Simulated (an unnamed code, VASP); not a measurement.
## BiSe3 in VASP and in the unnamed code

```
Bi Se
1.0
     5.98039    0.00000    0.00000
     0.00000    5.98039    0.00000
     0.00000    0.00000    5.95587
Bi Se
2 6
Direct
  0.00000 0.50000 0.50000
  0.50000 0.00000 0.50000
  0.85922 0.35922 0.00000
  0.14078 0.64078 0.00000
  0.35922 0.14078 0.00000
  0.64078 0.85922 0.00000
  0.50000 0.50000 0.50000
  0.00000 0.00000 0.50000
```

Change from the starting cell: species swapped into the GaPt3 type (P4/mbm, No. 127).

Alike in both runs: functional PBE; k mesh 6 × 6 × 6; occupations gaussian, width 0.1 eV; no spin polarisation.

The unnamed code relaxed the structure, and its values are those at the end. VASP's run is a single point on that final structure, the one shown.

```csv
,VASP,unnamed code
version,VASP 6.6.1,unnamed code
potentials or method,"VASP PAW PBE potentials, release 64 (Bi_d, Se)","scalar-relativistic, plane waves, PAW"
plane-wave cutoff (eV),520,420
valence electrons in the cell,66,126
```

```csv
,VASP,unnamed code,unnamed code less VASP
gap on the k mesh at the Fermi level (eV),none,none,-
pressure (GPa),0.0,0.0,-0.03
rms of the force components (eV/Å),0.008,0.001,-0.0070
```

A gap of «none» marks a metal or a gap that the smearing closes. With one functional, cell and mesh, what is left measures potentials, basis and numerics. VASP's potentials hold 66 valence electrons a cell and the unnamed code's 126, so a difference there can come from the potentials and not from the codes.

Spin-orbit coupling is off throughout.

Run times:

- unnamed code: 6.0 min of wall time on 1 thread of an Arm Neoverse N1, started by `dft run input.yaml --threads 1 --pin off --max-ram 2560MiB --backend cpu --events-out ev --progress --plain --runs-dir out`.

Each time is that of a single run on a shared host, so it is rough. The unnamed code's time covers its whole relaxation, of 4 steps. The unnamed code was a development build.
